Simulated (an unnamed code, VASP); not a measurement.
# SnAs2: VASP beside the unnamed code

```
Sn As
1.0
     0.00000    3.37981    3.37981
     3.37981    0.00000    3.37981
     3.37981    3.37981    0.00000
Sn As
1 2
Direct
  0.00000 0.00000 0.00000
  0.50000 0.50000 0.50000
  0.25000 0.25000 0.25000
```

Alike in both runs: functional PBE; k mesh 4 × 4 × 4; occupations gaussian, width 0.1 eV; no spin polarisation.

The unnamed code relaxed the structure, and its values are those at the end. VASP's run is a single point on that final structure, the one shown.

```csv
,VASP,unnamed code
version,VASP 6.6.1,unnamed code
potentials or method,"VASP PAW PBE potentials, release 64 (Sn_d, As)","scalar-relativistic, plane waves, PAW"
plane-wave cutoff (eV),520,420
valence electrons in the cell,24,44
```

```csv
,VASP,unnamed code,unnamed code less VASP
gap on the k mesh at the Fermi level (eV),none,none,-
pressure (GPa),-0.1,-0.1,-0.03
```

A gap of «none» marks a metal or a gap that the smearing closes. VASP's potentials hold 24 valence electrons a cell and the unnamed code's 44, so a difference there can come from the potentials and not from the codes.

The k mesh is coarse, so the values compare programs but aren't converged.

Time and hardware:

|  | VASP | unnamed code |
| --- | --- | --- |
| wall time | not given | 8.9 s |
| run on | 1 core | 1 thread |
| processor | Intel Xeon 6975P-C (Granite Rapids) | Arm Neoverse V1 |
| launch command | `mpirun -np 1 vasp_std > vasp.out` | `dft run input.yaml --threads 1 --pin off --max-ram 2560MiB --backend cpu --events-out ev --progress --plain --runs-dir out` |

Each time is that of a single run on a shared host, so it is rough. The unnamed code's time covers its whole relaxation, of 4 steps. The unnamed code was a development build. These times show the scale of the cost.
